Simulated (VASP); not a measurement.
Input of a VASP 6.6.1 run:

INCAR

```
SYSTEM = CSO
ALGO     = Normal         ! electronic algorithm
EDIFF    = 1E-6           ! SCF threshold, eV
ENCUT    = 1000           ! plane-wave cutoff, eV
GGA      = CA             ! functional
GGA_COMPAT= .FALSE.      
ISIF     = 2              ! what is computed and relaxed
ISMEAR   = -1             ! smearing method
LASPH    = .TRUE.         ! aspherical terms in the spheres
LCHARG   = .FALSE.        ! write CHGCAR
LREAL    = Auto         
LWAVE    = .FALSE.        ! write WAVECAR
NBANDS   = 101            ! bands
NELM     = 120            ! most SCF steps
PREC     = Accurate       ! precision mode
SIGMA    = 0.02           ! smearing width, eV
```

The input KPOINTS:

```
k-points
0
G
  1 1 1
  0 0 0
```

The input POSCAR:

```
CSO
1.0
    9.0734730000      0.0000000000      0.0000000000
    0.0000000000      9.0734730000      0.0000000000
    0.0000000000      0.0000000000      9.0734730000
O C S
10 10 10
Direct
    0.4171941659      0.9110954537      0.9375792489
    0.1198658992      0.4241154407      0.1646337626
    0.7255105074      0.3487969821      0.8672754082
    0.9271091676      0.8280511773      0.2708444716
    0.2976037952      0.1714668683      0.9129690472
    0.4691478114      0.4698311220      0.2707342602
    0.9223370147      0.7960017074      0.7424499968
    1.2095588977      0.5497784586      0.7571521952
    0.3395282049      0.8735133724      0.3491386374
    0.8409238667      0.1184772358      0.4698641854
    0.4315987935      0.8617097334      0.8165781724
    0.1766578244      0.5328940748      0.1224889301
    0.6615328001      0.2440851480      0.8133600001
    0.9368628749      0.7168258505      0.3372578504
    0.2014774277      0.1311846081      0.9861494050
    0.5025639025      0.4837838830      0.3898948065
    0.8323935058      0.7371378082      0.8059537952
    1.1332595578      0.4441739122      0.7406866147
    0.2467192000      0.9410839708      0.4141633529
    0.8064828098      0.1611841464      0.3512987805
    0.4237517431      0.7606018115      0.6724216846
    0.2589747057      0.6858013464      0.1004356325
    0.5718317562      0.1379736293      0.7226560326
    0.9430898180      0.5843958537      0.4469622602
    0.0853917789      0.0456936390      1.0885798635
    0.5584080098      0.4702058407      0.5612845269
    0.7148310245      0.6420143643      0.8853721172
    1.0595612066      0.2956310114      0.7273069529
    0.1202626602      1.0216925757      0.5107856716
    0.7781033789      0.1871389268      0.1825541334
```

Potentials or basis: VASP PAW LDA potentials, release 64 (O_h, C_h, S).

Command:

```console
$ cat potpaw_LDA.64/O_h/POTCAR potpaw_LDA.64/C_h/POTCAR potpaw_LDA.64/S/POTCAR > POTCAR
$ mpirun -np 1 vasp_gam > vasp.out
```

(1) What does it give for the pressure?

(2) Estimate the largest force.

## Answers

(1) -1.6 GPa.

(2) 6.099 eV/Å.

Caveat: the k points lie up to 0.69 Å⁻¹ apart.

Time and hardware: the LDA single point behind this (30 atoms in its input) took 7.5 min (wall time) on one MPI rank of Intel Xeon 6975P-C (Granite Rapids). The host was shared, so the time is rough.
